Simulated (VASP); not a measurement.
A run of VASP 6.6.1:

INCAR

```
  ALGO = Normal
  EDIFF = 1E-7
  EDIFFG = -0.01
  ENCUT = 600
  GGA = PS
  IBRION = 2
  ISIF = 4
  ISMEAR = 0
  LASPH = T
  LCHARG = F
  LREAL = F
  LWAVE = F
  NELM = 100
  NSW = 50
  PREC = Accurate
  SIGMA = 0.1
```

Contents of KPOINTS:

```
k-points
0
Gamma
  12 12 8
```

Contents of POSCAR:

```
NiS
1.0
    3.3000495520      0.0000000000      0.0000000000
   -1.6500247760      2.8579267457      0.0000000000
    0.0000000000      0.0000000000      4.9165473972
Ni S
2 2
Direct
    0.0000000000      0.0000000000      0.0000000000
    0.0000000000      0.0000000000      0.5000000000
    0.3333333333      0.6666666667      0.2500000000
    0.6666666667      0.3333333333      0.7500000000
```

Potentials or basis: VASP PAW PBE potentials, release 64 (Ni, S).

Command:

```console
$ cat potpaw_PBE.64/Ni/POTCAR potpaw_PBE.64/S/POTCAR > POTCAR
$ mpirun -np 1 vasp_std > vasp.out
```

Hardware: 1 thread of Intel(R) Xeon(R) 6975P-C (Granite Rapids), with other jobs on the host.

Problem. Estimate the wall time of this run.

Solution. It took 63 s on 1 thread of Intel(R) Xeon(R) 6975P-C (Granite Rapids) (shared host), peak memory 0.24 GiB. Counts: scf iterations 17, k points 95, ion steps 1.
